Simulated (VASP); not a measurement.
# ZrB2 (P6/mmm) in VASP: single point with LDA

Aim: the single point of ZrB2 with LDA.

Program: VASP 6.6.1. These are calculated values, not measurements. Logs are shortened: lines on timing, memory, paths and dates and some standing lists are left out, and cuts for length are marked.

**1. The cell of the first run**

Symmetry: P6/mmm, No. 191, hexagonal system. Conventional cell: a = 3.170 Å, b = 3.170 Å, c = 3.533 Å, α = 90.00°, β = 90.00°, γ = 120.00°. Zr (site symmetry 6/mmm) has 12 B at 2.54 Å and 8 Zr at 3.17 to 3.53 Å within 3.6 Å. B (site symmetry -6m2) has 3 B at 1.83 Å within 2.4 Å.

**2. Single point, LDA**

Contents of INCAR:

```
PREC = Accurate
ENCUT = 500
EDIFF = 1E-6
ISMEAR = -1
SIGMA = 0.1
LREAL = False
LASPH = True
NELM = 120
ALGO = Normal
ISIF = 2
LWAVE = False
LCHARG = False
GGA = CA
NBANDS = 16
GGA_COMPAT = False
```

Contents of KPOINTS:

```
Automatic mesh
0
Gamma
  10 10 8
```

Contents of POSCAR:

```
ZrB2
1.0
    3.1700000000      0.0000000000      0.0000000000
   -1.5850000000      2.7453005300      0.0000000000
    0.0000000000      0.0000000000      3.5330000000
Zr B
1 2
Direct
    0.0000000000      0.0000000000      0.0000000000
    0.3333333300      0.6666666700      0.5000000000
    0.6666666700      0.3333333300      0.5000000000
```

Potentials or basis: VASP PAW LDA potentials, release 64 (Zr_sv, B).

Started as:

```bash
> cat potpaw_LDA.64/Zr_sv/POTCAR potpaw_LDA.64/B/POTCAR > POTCAR
> mpirun -np 1 vasp_std > vasp.out
```

OUTCAR:

```text
PREC = Accurate
   ENCUT = 500
   EDIFF = 1E-6
   ISMEAR = -1
   LREAL = False
   LASPH = True
   NELM = 120
   ISIF = 2
   GGA = CA

 ion  position               nearest neighbor table
   1  0.000  0.000  0.000-   2 2.54   3 2.54   2 2.54   3 2.54   3 2.54   3 2.54   2 2.54   2 2.54
                             3 2.54   3 2.54   2 2.54   2 2.54
   2  0.333  0.667  0.500-   3 1.83   3 1.83   3 1.83   1 2.54   1 2.54   1 2.54   1 2.54   1 2.54
                             1 2.54
   3  0.667  0.333  0.500-   2 1.83   2 1.83   2 1.83   1 2.54   1 2.54   1 2.54   1 2.54   1 2.54
                             1 2.54

  LATTYP: Found a hexagonal cell.
 ALAT       =     3.1700000000
 C/A-ratio  =     1.1145110410

  Lattice vectors:

 A1 = (   3.1700000000,   0.0000000000,   0.0000000000)
 A2 = (  -1.5850000000,   2.7453005300,   0.0000000000)
 A3 = (   0.0000000000,   0.0000000000,   3.5330000000)

Analysis of symmetry for initial positions (statically):
=====================================================================
 Subroutine PRICEL returns:
 Original cell was already a primitive cell.

 Routine SETGRP: Setting up the symmetry group for a
 hexagonal supercell.

 Subroutine GETGRP returns: Found 24 space group operations
 (whereof 24 operations were pure point group operations)
 out of a pool of 24 trial point group operations.

The static configuration has the point symmetry D_6h.

Analysis of symmetry for dynamics (positions and initial velocities):
=====================================================================
 Subroutine PRICEL returns:
 Original cell was already a primitive cell.

 Routine SETGRP: Setting up the symmetry group for a
 hexagonal supercell.

 Subroutine GETGRP returns: Found 24 space group operations
 (whereof 24 operations were pure point group operations)
 out of a pool of 24 trial point group operations.

The dynamic configuration has the point symmetry D_6h.

 Subroutine INISYM returns: Found 24 space group operations
 (whereof 24 operations are pure point group operations),
 and found     1 'primitive' translations

----------------------------------------------------------------------------------------

                                     Primitive cell

  volume of cell :      30.7463

  direct lattice vectors                    reciprocal lattice vectors
     3.170000000  0.000000000  0.000000000     0.315457413  0.182129422  0.000000000
    -1.585000000  2.745300530  0.000000000     0.000000000  0.364258845  0.000000000
     0.000000000  0.000000000  3.533000000     0.000000000  0.000000000  0.283045570

  length of vectors
     3.170000000  3.170000000  3.533000000     0.364258845  0.364258845  0.283045570

  position of ions in fractional coordinates (direct lattice)
     0.000000000  0.000000000  0.000000000
     0.333333330  0.666666670  0.500000000
     0.666666670  0.333333330  0.500000000

  ion indices of the primitive-cell ions
   primitive index   ion index
                 1           1
                 2           2
                 3           3

----------------------------------------------------------------------------------------

 KPOINTS: Automatic mesh

Automatic generation of k-mesh.
 Grid dimensions read from file:
 generate k-points for:   10   10    8

 Generating k-lattice:

  Cartesian coordinates                     Fractional coordinates (reciprocal lattice)
     0.031545741  0.018212942  0.000000000     0.100000000  0.000000000  0.000000000
     0.000000000  0.036425884  0.000000000     0.000000000  0.100000000  0.000000000
     0.000000000  0.000000000  0.035380696     0.000000000  0.000000000  0.125000000

  Length of vectors
     0.036425884  0.036425884  0.035380696

  Shift w.r.t. Gamma in fractional coordinates (k-lattice)
     0.000000000  0.000000000  0.000000000

 Subroutine IBZKPT returns following result:
 ===========================================

 Found     70 irreducible k-points:

 Following reciprocal coordinates:
            Coordinates               Weight
  0.000000  0.000000  0.000000      1.000000
  0.100000 -0.000000  0.000000      6.000000
  0.200000 -0.000000  0.000000      6.000000
  0.300000  0.000000  0.000000      6.000000
  0.400000  0.000000  0.000000      6.000000
  0.500000  0.000000  0.000000      3.000000
[... 16 lines left out ...]
  0.300000  0.100000  0.125000     24.000000
  0.400000  0.100000  0.125000     24.000000
 [... further k-points ...]
   k-points           NKPTS =     70   k-points in BZ     NKDIM =     70   number of bands    NBANDS=     16
   number of dos      NEDOS =    301   number of ions     NIONS =      3
   total plane-waves  NPLWV =  16128
   dimension x,y,z NGX =    24 NGY =   24 NGZ =   28
   dimension x,y,z NGXF=    48 NGYF=   48 NGZF=   56
   ions per type =               1   2
   NGX,Y,Z   is equivalent  to a cutoff of  12.59, 12.59, 13.18 a.u.
   NGXF,Y,Z  is equivalent  to a cutoff of  25.17, 25.17, 26.35 a.u.
 SYSTEM =  unknown system
   PREC   = accura    normal or accurate (medium, high low for compatibility)
   ISTART =      0    job   : 0-new  1-cont  2-samecut
   ICHARG =      2    charge: 1-file 2-atom 10-const
   ISPIN  =      1    spin polarized calculation?
   LNONCOLLINEAR =      F non collinear calculations
   LSORBIT =      F    spin-orbit coupling
   LASPH  =      T    aspherical Exc in radial PAW
   ENCUT  =  500.0 eV  36.75 Ry    6.06 a.u.   5.78  5.78  6.44*2*pi/ulx,y,z
   NELM   =    120;   NELMIN=  2; NELMDL= -5     # of ELM steps
   EDIFF  = 0.1E-05   stopping-criterion for ELM
   LREAL  =      F    real-space projection
   EDIFFG = 0.1E-04   stopping-criterion for IOM
   NSW    =      0    number of steps for IOM
   IBRION =     -1    ionic relax: 0-MD 1-quasi-New 2-CG
   NFREE  =      0    steps in history (QN), initial steepest desc. (CG)
   ISIF   =      2    stress and relaxation
   ISYM   =      2    0-nonsym 1-usesym 2-fastsym
   POTIM  = 0.5000    time-step for ionic-motion
   TEBEG  =    0.0;   TEEND  =   0.0 temperature during run
   PSTRESS=    0.0 pullay stress
   NELECT =      18.0000    total number of electrons
   NUPDOWN=      -1.0000    fix difference up-down
   EMIN   =  10.00;   EMAX   =-10.00  energy-range for DOS
   EFERMI =   0.00;   METHOD = LEGACY
   ISMEAR =    -1;   SIGMA  =   0.10  broadening in eV -4-tet -1-fermi 0-gaus
   EFERMI_NEDOS =   21; number of points for ismear=-14 and -15
   IALGO  =     38    algorithm
   IMIX   =      4    mixing-type and parameters
     AMIX     =   0.40;   BMIX     =  1.00
     AMIX_MAG =   1.60;   BMIX_MAG =  1.00
  volume/ion in A,a.u.               =      10.25        69.16
  Fermi-wavevector in a.u.,A,eV,Ry     =   1.369519  2.588016 25.518847  1.875582
  Thomas-Fermi vector in A             =   2.495387
   LORBIT       =      0    0 simple, 1 ext, 2 COOP (PROOUT), +10 PAW based schemes
   GGA     = CA    functional components
   LHFCALC =     F    Hartree Fock is set to
   AEXX    =    0.0000 exact exchange contribution
   IVDW    =     0    specifies the selected vdW correction
   LEPSILON=     F    determine dielectric tensor
   LRPA    =     F    only Hartree local field effects (RPA)
 non-spin polarized calculation
  energy-cutoff  :      500.00
  volume of cell :       30.75
 maximum number of plane-waves:       793
 NGX is ok and might be reduce to    24

 number of electron      18.0000000 magnetization

 Free energy of the ion-electron system (eV)
  ---------------------------------------------------
  ext. energy  EPLUGINS =         0.00000000
  ---------------------------------------------------
  free energy    TOTEN  =       -27.45678545 eV

  energy without entropy =      -27.44585251  energy(sigma->0) =      -27.45131898

 E-fermi :  10.3793     XC(G=0): -12.5867

 val. band max:       10.3255690624   @ k =   0.2000   0.2000   0.1250
 cond. band min:      10.5221372668   @ k =   0.1000  -0.0000   0.5000
 fundamental gap:      0.1965682044
 Fermi energy:        10.3793377026

 k-point     1 :       0.0000    0.0000    0.0000
  band No.  band energies     occupation
      1     -37.8868      2.00000
      2     -16.2281      2.00000
      3     -15.6663      2.00000
      4     -15.6663      2.00000
      5      -2.1000      2.00000
      6       7.8362      2.00000
[... 8 lines left out ...]
     15      15.6165      0.00000
     16      15.6165      0.00000

 k-point     2 :       0.1000   -0.0000    0.0000
  band No.  band energies     occupation
      1     -37.8756      2.00000
      2     -16.2115      2.00000
      3     -15.7639      2.00000
      4     -15.6875      2.00000
      5      -1.9012      2.00000
      6       7.2854      2.00000
[... 8 lines left out ...]
     15      16.2876      0.00000
     16      16.7842      0.00000

 k-point     3 :       0.2000   -0.0000    0.0000
  band No.  band energies     occupation
      1     -37.8459      2.00000
      2     -16.1677      2.00000
      3     -16.0119      2.00000
      4     -15.7426      2.00000
      5      -1.3373      2.00000
      6       6.0600      2.00000
[... 8 lines left out ...]
     15      17.1971      0.00000
     16      18.1477      0.00000

 k-point     4 :       0.3000    0.0000    0.0000
  band No.  band energies     occupation
      1     -37.8090      2.00000
      2     -16.3051      2.00000
      3     -16.1129      2.00000
      4     -15.8096      2.00000
      5      -0.4814      2.00000
      6       4.6517      2.00000
[... 8 lines left out ...]
     15      18.1984      0.00000
     16      20.3984      0.00000

 k-point     5 :       0.4000    0.0000    0.0000
  band No.  band energies     occupation
      1     -37.7789      2.00000
      2     -16.5327      2.00000
      3     -16.0682      2.00000
      4     -15.8632      2.00000
      5       0.5877      2.00000
      6       3.2466      2.00000
[... 8 lines left out ...]
     15      19.4928      0.00000
     16      19.6548      0.00000

 k-point     6 :       0.5000    0.0000    0.0000
  band No.  band energies     occupation
      1     -37.7673      2.00000
      2     -16.6175      2.00000
      3     -16.0510      2.00000
      4     -15.8834      2.00000
      5       1.5925      2.00000
      6       2.1302      2.00000
[... 8 lines left out ...]
     15      18.2221      0.00000
     16      20.4087      0.00000
[... 267 lines left out ...]
 k-point    21 :       0.1000    0.1000    0.1250
  band No.  band energies     occupation
      1     -37.8523      2.00000
      2     -16.2347      2.00000
      3     -15.9232      2.00000
      4     -15.7287      2.00000
      5      -1.3225      2.00000
      6       6.5639      2.00000
[... 8 lines left out ...]
     15      17.0157      0.00000
     16      17.4755      0.00000

 k-point    22 :       0.2000    0.1000    0.1250
  band No.  band energies     occupation
      1     -37.8190      2.00000
      2     -16.1913      2.00000
      3     -16.1655      2.00000
      4     -15.8068      2.00000
      5      -0.6557      2.00000
      6       5.2999      2.00000
[... 8 lines left out ...]
     15      17.7045      0.00000
     16      19.0976      0.00000

 k-point    23 :       0.3000    0.1000    0.1250
  band No.  band energies     occupation
      1     -37.7855      2.00000
      2     -16.4161      2.00000
      3     -16.1287      2.00000
      4     -15.8846      2.00000
      5       0.2506      2.00000
      6       3.9155      2.00000
[... 8 lines left out ...]
     15      18.0098      0.00000
     16      20.8576      0.00000

 k-point    24 :       0.4000    0.1000    0.1250
  band No.  band energies     occupation
      1     -37.7647      2.00000
      2     -16.5604      2.00000
      3     -16.0960      2.00000
      4     -15.9322      2.00000
      5       1.3407      2.00000
      6       2.5753      2.00000
[... 8 lines left out ...]
     15      18.7811      0.00000
     16      20.5273      0.00000

 [... further k-points ...]

------------------------ aborting loop because EDIFF is reached ----------------------------------------

  FORCE on cell =-STRESS in cart. coord.  units (eV):
  Direction    XX          YY          ZZ          XY          YZ          ZX
  --------------------------------------------------------------------------------------
  -------------------------------------------------------------------------------------
  Total       -1.6376908     -1.6376908     -1.4958836      0.0000000     -0.0000000     -0.0000000
  in kB      -85.3394239    -85.3394239    -77.9499038      0.0000000     -0.0000000     -0.0000000
  external PRESSURE =     -82.8762505 kB  Pullay stress =       0.0000000 kB

 VOLUME and BASIS-vectors are now :
 -----------------------------------------------------------------------------
  energy-cutoff  :      500.00
  volume of cell :       30.75
      direct lattice vectors                 reciprocal lattice vectors
     3.170000000  0.000000000  0.000000000     0.315457413  0.182129422  0.000000000
    -1.585000000  2.745300530  0.000000000     0.000000000  0.364258845  0.000000000
     0.000000000  0.000000000  3.533000000     0.000000000  0.000000000  0.283045570

 POSITION                                       TOTAL-FORCE (eV/Angst)
 -----------------------------------------------------------------------------------
      0.00000      0.00000      0.00000         0.000000      0.000000      0.000000
     -0.00000      1.83020      1.76650         0.000000     -0.000000      0.000000
      1.58500      0.91510      1.76650        -0.000000      0.000000     -0.000000
 -----------------------------------------------------------------------------------
    total drift:                                0.000000     -0.000000     -0.000000

  FREE ENERGIE OF THE ION-ELECTRON SYSTEM (eV)
  ---------------------------------------------------
  free  energy   TOTEN  =       -27.4567854451 eV

  energy  without entropy=      -27.4458525119  energy(sigma->0) =      -27.45131898
```

Wall time 18 s (1 thread of Intel Xeon (Emerald Rapids), shared host); peak memory 0.15 GiB.

Results:

| Item | Value |
| --- | --- |
| Free energy | -27.4568 eV |
| Pressure | -8.3 GPa |
| Band gap on the k mesh | zero (bands 9 and 10 overlap by 0.80 eV) |

Stress tensor (GPa, compression positive):
```
-8.53  0.00  0.00
 0.00 -8.53  0.00
 0.00  0.00 -7.79
```

Caveat: the cell stands under tension.

The gap in the log of VASP goes by the Fermi energy; the results here count the filled bands.